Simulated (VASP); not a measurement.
RbCl:

```
CELL_PARAMETERS angstrom
0.00000 3.27400 3.27400
3.27400 0.00000 3.27400
3.27400 3.27400 0.00000
ATOMIC_POSITIONS crystal
Rb 0.00000 0.00000 0.00000
Cl 0.50000 0.50000 0.50000
```

Program: VASP 6.6.1. Alike in all runs: task single point; no spin polarisation; cell as given; smearing fermi-dirac 0.05 eV.

Question: Order these runs on this cell by their band gap on the k mesh, lowest first.
A. level r2SCAN; potentials or basis VASP PAW PBE potentials, release 64 (Rb_sv, Cl); k mesh 7 × 7 × 7; cutoff (eV) 550
B. level LDA; potentials or basis VASP PAW LDA potentials, release 64 (Rb_sv, Cl); k mesh 7 × 7 × 7; cutoff (eV) 500
C. level PBE; potentials or basis VASP PAW PBE potentials, release 64 (Rb_sv, Cl); k mesh 6 × 6 × 6; cutoff (eV) 500

Answer: B (4.60 eV), C (5.05 eV), A (5.65 eV).

Caveats: an odd mesh through Γ misses points on the zone boundary, where band edges can lie (at least some runs).

A k mesh can miss the band edges, odd and even meshes differently.

Cost: 3 timed runs behind this (inputs of 2 atoms) needed 17 s to 2.4 min of wall time each, on one MPI rank of AMD EPYC 7R43 (Zen 3) or Intel Xeon Platinum 8259CL (Skylake/Cascade Lake). The hosts were shared with other jobs.
